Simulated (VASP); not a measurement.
Set up this calculation in VASP 6.6.1, as the native input.

| Property | Result |
| --- | --- |
| Task | relaxation of cell and atoms |
| Functional | LDA |
| Potentials or basis | VASP PAW LDA potentials, release 64 (Mg, Sc_sv) |
| Cutoff | 600 eV |
| k mesh | 7 × 7 × 7 |
| Occupations | gaussian, width 0.05 eV |
| Spin | no spin polarisation |
| Dipole correction | no |
| Further INCAR settings | ALGO = Normal; EDIFF = 1e-07; IBRION = 2; EDIFFG = -0.02; NSW = 80; ISIF = 3 |

The structure of MgSc lies in POSCAR:

```
MgSc
1.0
    3.5111369890      0.0000000000      0.0000000000
    0.0000000000      3.5111369890      0.0000000000
    0.0000000000      0.0000000000      3.5111369890
Mg Sc
1 1
Direct
    0.0000000000      0.0000000000      0.0000000000
    0.5000000000      0.5000000000      0.5000000000
```

These files were run (other wordings do the same):

INCAR

```
SYSTEM = MgSc
PREC = Accurate
ENCUT = 600
EDIFF = 1E-7
ISMEAR = 0
SIGMA = 0.05
LREAL = .False.
LASPH = .True.
NELM = 120
ALGO = Normal
ISIF = 3
LWAVE = .False.
LCHARG = .False.
GGA = CA
IBRION = 2
NSW = 80
EDIFFG = -0.02
GGA_COMPAT = .False.
NELMIN = 4
```

KPOINTS

```
regular mesh
0
Gamma
  7 7 7
  0 0 0
```

Potentials or basis: VASP PAW LDA potentials, release 64 (Mg, Sc_sv).

Launch:

```bash
$ cat potpaw_LDA.64/Mg/POTCAR potpaw_LDA.64/Sc_sv/POTCAR > POTCAR
$ mpirun -np 1 vasp_std > vasp.out
```

Results of the run:

```yaml
Relaxed_volume: 21.56 Å³/atom
Relaxed_cell: a = 3.507 Å, b = 3.507 Å, c = 3.507 Å, α = 90.00°, β = 90.00°, γ = 90.00°
Space_group_after_relaxing_to_0.1_Å: Pm-3m (No. 221)
Energy_gained_by_relaxing: 0.0 meV/atom
Ionic_steps: 2
Pressure_after_relaxing: 0.0 GPa
Band_gap_on_the_k_mesh: zero (an odd number of electrons rules out a gap without spin polarisation)
```

Wall time 36 s on 1 thread of Intel Xeon 8481C, on a shared host, peak memory 0.15 GiB.
